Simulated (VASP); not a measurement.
# MnI (P6/mmm) in VASP: single point with PBE

Aim: the single point of MnI with PBE.

Program: VASP 6.6.1. These are calculated values, not measurements. Logs are shortened: lines on timing, memory, paths and dates and some standing lists are left out, and cuts for length are marked.

### Step 1. The cell of the first run

The structure is hexagonal, space group P6/mmm (No. 191). Conventional cell: a = 5.723 Å, b = 5.723 Å, c = 5.371 Å, α = 90.00°, β = 90.00°, γ = 120.00°. Mn (site symmetry 6mm) has 2 Mn at 2.62 to 2.75 Å and 6 I at 3.56 Å within 3.6 Å. Within 4.3 Å of I (site symmetry -6m2) lie 3 I at 3.30 Å and 6 Mn at 3.56 Å.

The cell was generated, and may not be a known phase.

### Step 2. Single point, PBE, collinear spin, ferromagnetic start

File INCAR:

```
SYSTEM = MnI
PREC = Accurate
ENCUT = 520
EDIFF = 1E-6
ISMEAR = 0
SIGMA = 0.1
LREAL = .FALSE.
LASPH = .TRUE.
NELM = 150
ALGO = Normal
ISIF = 2
LWAVE = .FALSE.
LCHARG = .TRUE.
ISPIN = 2
MAGMOM = 4 4 0 0
LORBIT = 11
LMAXMIX = 4
GGA = PE
LELF = .TRUE.
LVHAR = .TRUE.
NBANDS = 32
```

File KPOINTS:

```
Automatic mesh
0
G
  6 6 4
  0 0 0
```

File POSCAR:

```
MnI
1.0
    5.7233498846     -0.0000000032      0.0000000000
   -2.8616749395      4.9565663964      0.0000000000
    0.0000000000      0.0000000000      5.3711753350
Mn I
2 2
Direct
    0.0000000000      0.0000000000      0.2442010854
    0.0000000000      0.0000000000      0.7557989146
    0.3333333333      0.6666666667      0.0000000000
    0.6666666667      0.3333333333      0.0000000000
```

Potentials or basis: VASP PAW PBE potentials, release 64 (Mn_pv, I).

Launch:

```console
$ cat potpaw_PBE.64/Mn_pv/POTCAR potpaw_PBE.64/I/POTCAR > POTCAR
$ mpirun -np 1 vasp_std > vasp.out
```

OUTCAR:

```text
SYSTEM = MnI
   PREC = Accurate
   ENCUT = 520
   EDIFF = 1E-6
   ISMEAR = 0
   LREAL = .FALSE.
   LASPH = .TRUE.
   NELM = 150
   ISIF = 2
   ISPIN = 2
   LORBIT = 11
   GGA = PE

 ion  position               nearest neighbor table
   1  0.000  0.000  0.244-   2 2.62   2 2.75
   2  0.000  0.000  0.756-   1 2.62   1 2.75
   3  0.333  0.667  0.000-   4 3.30   4 3.30   4 3.30
   4  0.667  0.333  0.000-   3 3.30   3 3.30   3 3.30

  LATTYP: Found a hexagonal cell.
 ALAT       =     5.7233498846
 C/A-ratio  =     0.9384670592

  Lattice vectors:

 A1 = (   5.7233498846,  -0.0000000032,   0.0000000000)
 A2 = (  -2.8616749395,   4.9565663964,   0.0000000000)
 A3 = (   0.0000000000,   0.0000000000,   5.3711753350)

Analysis of symmetry for initial positions (statically):
=====================================================================
 Subroutine PRICEL returns:
 Original cell was already a primitive cell.

 Routine SETGRP: Setting up the symmetry group for a
 hexagonal supercell.

 Subroutine GETGRP returns: Found 24 space group operations
 (whereof 24 operations were pure point group operations)
 out of a pool of 24 trial point group operations.

The static configuration has the point symmetry D_6h.

Analysis of symmetry for dynamics (positions and initial velocities):
=====================================================================
 Subroutine PRICEL returns:
 Original cell was already a primitive cell.

 Routine SETGRP: Setting up the symmetry group for a
 hexagonal supercell.

 Subroutine GETGRP returns: Found 24 space group operations
 (whereof 24 operations were pure point group operations)
 out of a pool of 24 trial point group operations.

The dynamic configuration has the point symmetry D_6h.

Analysis of structural, dynamic, and magnetic symmetry:
=====================================================================
 Subroutine PRICEL returns:
 Original cell was already a primitive cell.

 Routine SETGRP: Setting up the symmetry group for a
 hexagonal supercell.

 Subroutine GETGRP returns: Found 24 space group operations
 (whereof 24 operations were pure point group operations)
 out of a pool of 24 trial point group operations.

The overall configuration has the point symmetry D_6h.

 Subroutine INISYM returns: Found 24 space group operations
 (whereof 24 operations are pure point group operations),
 and found     1 'primitive' translations

----------------------------------------------------------------------------------------

                                     Primitive cell

  volume of cell :     152.3704

  direct lattice vectors                    reciprocal lattice vectors
     5.723349885 -0.000000003  0.000000000     0.174722849  0.100876284  0.000000000
    -2.861674939  4.956566396  0.000000000     0.000000000  0.201752568  0.000000000
     0.000000000  0.000000000  5.371175335     0.000000000  0.000000000  0.186178990

  length of vectors
     5.723349885  5.723349885  5.371175335     0.201752568  0.201752568  0.186178990

  position of ions in fractional coordinates (direct lattice)
     0.000000000  0.000000000  0.244201085
     0.000000000  0.000000000  0.755798915
     0.333333333  0.666666667  0.000000000
     0.666666667  0.333333333  0.000000000

  ion indices of the primitive-cell ions
   primitive index   ion index
                 1           1
                 2           2
                 3           3
                 4           4

----------------------------------------------------------------------------------------

 KPOINTS: Automatic mesh

Automatic generation of k-mesh.
 Grid dimensions read from file:
 generate k-points for:    6    6    4

 Generating k-lattice:

  Cartesian coordinates                     Fractional coordinates (reciprocal lattice)
     0.029120475  0.016812714  0.000000000     0.166666667  0.000000000  0.000000000
     0.000000000  0.033625428  0.000000000     0.000000000  0.166666667  0.000000000
     0.000000000  0.000000000  0.046544748     0.000000000  0.000000000  0.250000000

  Length of vectors
     0.033625428  0.033625428  0.046544748

  Shift w.r.t. Gamma in fractional coordinates (k-lattice)
     0.000000000  0.000000000  0.000000000

 Subroutine IBZKPT returns following result:
 ===========================================

 Found     21 irreducible k-points:

 Following reciprocal coordinates:
            Coordinates               Weight
  0.000000  0.000000  0.000000      1.000000
  0.166667 -0.000000  0.000000      6.000000
  0.333333  0.000000  0.000000      6.000000
  0.500000  0.000000  0.000000      3.000000
  0.166667  0.166667  0.000000      6.000000
  0.333333  0.166667  0.000000     12.000000
[... 13 lines left out ...]
  0.333333  0.166667  0.500000     12.000000
  0.333333  0.333333  0.500000      2.000000
   k-points           NKPTS =     21   k-points in BZ     NKDIM =     21   number of bands    NBANDS=     32
   number of dos      NEDOS =    301   number of ions     NIONS =      4
   total plane-waves  NPLWV =  92160
   dimension x,y,z NGX =    48 NGY =   48 NGZ =   40
   dimension x,y,z NGXF=    96 NGYF=   96 NGZF=   80
   ions per type =               2   2
   NGX,Y,Z   is equivalent  to a cutoff of  13.94, 13.94, 12.38 a.u.
   NGXF,Y,Z  is equivalent  to a cutoff of  27.89, 27.89, 24.76 a.u.
 SYSTEM =  MnI
   PREC   = accura    normal or accurate (medium, high low for compatibility)
   ISTART =      0    job   : 0-new  1-cont  2-samecut
   ICHARG =      2    charge: 1-file 2-atom 10-const
   ISPIN  =      2    spin polarized calculation?
   LNONCOLLINEAR =      F non collinear calculations
   LSORBIT =      F    spin-orbit coupling
   LASPH  =      T    aspherical Exc in radial PAW
   ENCUT  =  520.0 eV  38.22 Ry    6.18 a.u.  10.64 10.64  9.99*2*pi/ulx,y,z
   NELM   =    150;   NELMIN=  2; NELMDL= -5     # of ELM steps
   EDIFF  = 0.1E-05   stopping-criterion for ELM
   LREAL  =      F    real-space projection
   EDIFFG = 0.1E-04   stopping-criterion for IOM
   NSW    =      0    number of steps for IOM
   IBRION =     -1    ionic relax: 0-MD 1-quasi-New 2-CG
   NFREE  =      0    steps in history (QN), initial steepest desc. (CG)
   ISIF   =      2    stress and relaxation
   ISYM   =      2    0-nonsym 1-usesym 2-fastsym
   POTIM  = 0.5000    time-step for ionic-motion
   TEBEG  =    0.0;   TEEND  =   0.0 temperature during run
   PSTRESS=    0.0 pullay stress
   NELECT =      40.0000    total number of electrons
   NUPDOWN=      -1.0000    fix difference up-down
   EMIN   =  10.00;   EMAX   =-10.00  energy-range for DOS
   EFERMI =   0.00;   METHOD = LEGACY
   ISMEAR =     0;   SIGMA  =   0.10  broadening in eV -4-tet -1-fermi 0-gaus
   EFERMI_NEDOS =   21; number of points for ismear=-14 and -15
   IALGO  =     38    algorithm
   IMIX   =      4    mixing-type and parameters
     AMIX     =   0.40;   BMIX     =  1.00
     AMIX_MAG =   1.60;   BMIX_MAG =  1.00
  volume/ion in A,a.u.               =      38.09       257.06
  Fermi-wavevector in a.u.,A,eV,Ry     =   1.048241  1.980889 14.950218  1.098810
  Thomas-Fermi vector in A             =   2.183155
   LORBIT       =     11    0 simple, 1 ext, 2 COOP (PROOUT), +10 PAW based schemes
   GGA     = PE    functional components
   LHFCALC =     F    Hartree Fock is set to
   AEXX    =    0.0000 exact exchange contribution
   IVDW    =     0    specifies the selected vdW correction
   LEPSILON=     F    determine dielectric tensor
   LRPA    =     F    only Hartree local field effects (RPA)
 spin polarized calculation
 Gauss-broadening in eV      SIGMA  =   0.10
  energy-cutoff  :      520.00
  volume of cell :      152.37
 maximum number of plane-waves:      4135
 NGX is ok and might be reduce to    48

 number of electron      39.9999970 magnetization       9.6257119

 Free energy of the ion-electron system (eV)
  ---------------------------------------------------
  ext. energy  EPLUGINS =         0.00000000
  ---------------------------------------------------
  free energy    TOTEN  =       -17.42187599 eV

  energy without entropy =      -17.40895888  energy(sigma->0) =      -17.41541743

 E-fermi :   2.7750     XC(G=0):  -7.8607

 val. band max:        2.7693966539   @ k =   0.3333   0.1667   0.2500
 cond. band min:       2.7866989864   @ k =   0.3333   0.1667   0.5000
 fundamental gap:      0.0173023325
 Fermi energy:         2.7749901570

 spin component 1

 k-point     1 :       0.0000    0.0000    0.0000
  band No.  band energies     occupation
      1     -47.9241      1.00000
      2     -47.9241      1.00000
      3     -47.9077      1.00000
      4     -47.9076      1.00000
      5     -47.6864      1.00000
      6     -47.5158      1.00000
[... 24 lines left out ...]
     31       8.4514      0.00000
     32       8.4514      0.00000

 k-point     2 :       0.1667   -0.0000    0.0000
  band No.  band energies     occupation
      1     -47.9241      1.00000
      2     -47.9241      1.00000
      3     -47.9076      1.00000
      4     -47.9076      1.00000
      5     -47.6864      1.00000
      6     -47.5158      1.00000
[... 24 lines left out ...]
     31       8.4150      0.00000
     32       8.7088      0.00000
[... 628 lines left out ...]
     31       9.4465      0.00000
     32      10.8433      0.00000

 k-point    21 :       0.3333    0.3333    0.5000
  band No.  band energies     occupation
      1     -47.9180      1.00000
      2     -47.9180      1.00000
      3     -47.9137      1.00000
      4     -47.9137      1.00000
      5     -47.6221      1.00000
      6     -47.5807      1.00000
[... 24 lines left out ...]
     31       9.0212      0.00000
     32      10.6381      0.00000
 Fermi energy:         2.7749901570

 spin component 2

 k-point     1 :       0.0000    0.0000    0.0000
  band No.  band energies     occupation
      1     -43.3481      1.00000
      2     -43.3392      1.00000
      3     -43.3392      1.00000
      4     -43.3193      1.00000
      5     -43.3193      1.00000
      6     -43.1394      1.00000
[... 24 lines left out ...]
     31       9.5356      0.00000
     32       9.5439      0.00000

 k-point     2 :       0.1667   -0.0000    0.0000
  band No.  band energies     occupation
      1     -43.3480      1.00000
      2     -43.3392      1.00000
      3     -43.3392      1.00000
      4     -43.3193      1.00000
      5     -43.3193      1.00000
      6     -43.1394      1.00000
[... 24 lines left out ...]
     31       8.8890      0.00000
     32       9.5779      0.00000
[... 628 lines left out ...]
     31       9.9506      0.00000
     32      11.2158      0.00000

 k-point    21 :       0.3333    0.3333    0.5000
  band No.  band energies     occupation
      1     -43.3320      1.00000
      2     -43.3319      1.00000
      3     -43.3265      1.00000
      4     -43.3265      1.00000
      5     -43.2699      1.00000
      6     -43.2186      1.00000
[... 24 lines left out ...]
     31       9.5093      0.00000
     32      10.9770      0.00000

------------------------ aborting loop because EDIFF is reached ----------------------------------------

  FORCE on cell =-STRESS in cart. coord.  units (eV):
  Direction    XX          YY          ZZ          XY          YZ          ZX
  --------------------------------------------------------------------------------------
  -------------------------------------------------------------------------------------
  Total        0.1056374      0.1056374     -0.1572667      0.0000000     -0.0000000     -0.0000000
  in kB        1.1107796      1.1107796     -1.6536623      0.0000000     -0.0000000     -0.0000000
  external PRESSURE =       0.1892990 kB  Pullay stress =       0.0000000 kB

 VOLUME and BASIS-vectors are now :
 -----------------------------------------------------------------------------
  energy-cutoff  :      520.00
  volume of cell :      152.37
      direct lattice vectors                 reciprocal lattice vectors
     5.723349885 -0.000000003  0.000000000     0.174722849  0.100876284  0.000000000
    -2.861674939  4.956566396  0.000000000     0.000000000  0.201752568  0.000000000
     0.000000000  0.000000000  5.371175335     0.000000000  0.000000000  0.186178990

 POSITION                                       TOTAL-FORCE (eV/Angst)
 -----------------------------------------------------------------------------------
      0.00000      0.00000      1.31165         0.000000      0.000000     -0.034532
      0.00000      0.00000      4.05953        -0.000000      0.000000      0.034532
      0.00000      3.30438      0.00000         0.000000     -0.000000     -0.000000
      2.86167      1.65219      0.00000        -0.000000      0.000000     -0.000000
 -----------------------------------------------------------------------------------
    total drift:                                0.000000      0.000000     -0.000000

  FREE ENERGIE OF THE ION-ELECTRON SYSTEM (eV)
  ---------------------------------------------------
  free  energy   TOTEN  =       -17.4218759851 eV

  energy  without entropy=      -17.4089588823  energy(sigma->0) =      -17.41541743

 total charge

# of ion       s       p       d       tot
------------------------------------------
    1        0.316   6.069   4.912  11.297
    2        0.316   6.069   4.912  11.297
    3        1.535   2.692   0.026   4.253
    4        1.535   2.692   0.026   4.253
--------------------------------------------------
tot          3.701  17.522   9.876  31.099

 magnetization (x)

# of ion       s       p       d       tot
------------------------------------------
    1        0.077   0.023   4.180   4.280
    2        0.077   0.023   4.180   4.280
    3        0.006   0.026   0.001   0.034
    4        0.006   0.026   0.001   0.034
--------------------------------------------------
tot          0.166   0.099   8.362   8.627
```

Wall time 4 min (1 thread of Intel Xeon (Emerald Rapids), shared host); peak memory 0.44 GiB.

What came out:

- Free energy: -17.4219 eV
- Pressure: 0.0 GPa
- Largest force: 0.035 eV/Å
- Net moment: 9.63 μB per cell
- Site moments: Mn +4.28; I +0.03 μB
- Valence electrons inside the program's atomic spheres: Mn 11.30; I 4.25

Forces on the atoms (eV/Å):
```
Mn   0.000  0.000 -0.035
Mn   0.000  0.000  0.035
I    0.000  0.000  0.000
I    0.000  0.000  0.000
```

Levels at points of the mesh, in eV from the Fermi level:
Spin up:
| k point | band 22 | band 23 | band 24 | band 25 | band 26 | band 27 | band 28 | band 29 |
| --- | --- | --- | --- | --- | --- | --- | --- | --- |
| (0.00, 0.00, 0.00) | -1.78 | -1.78 | -1.54 | -1.29 | 1.24 | 4.09 | 4.09 | 4.64 |
| (0.50, 0.00, 0.00) | -1.56 | -1.42 | -0.74 | -0.08 | 2.00 | 2.14 | 2.98 | 3.24 |
| (0.00, 0.00, 0.50) | -1.52 | -1.35 | -1.35 | -1.29 | -0.27 | 3.38 | 3.38 | 5.32 |
| (0.50, 0.00, 0.50) | -2.46 | -1.27 | -1.16 | -0.07 | 0.47 | 2.54 | 4.06 | 4.41 |
Spin down:
```
           k point  band 12  band 13  band 14  band 15  band 16  band 17  band 18  band 19
(0.00, 0.00, 0.00)    -2.30    -2.02    -2.02    -1.25     0.36     0.52     0.52     1.22
(0.50, 0.00, 0.00)    -2.07    -1.49    -1.44    -0.73     0.21     0.29     0.86     1.21
(0.00, 0.00, 0.50)    -1.99    -1.99    -1.48    -0.84    -0.12     0.99     0.99     1.04
(0.50, 0.00, 0.50)    -2.49    -1.41    -0.67    -0.35    -0.18     0.89     0.96     0.97
```

Caveat: spin-orbit coupling is left out, which moves the levels of the heavy elements; semilocal functionals often make such compounds metallic where correlation or magnetic order opens a gap, which also shifts bond lengths.
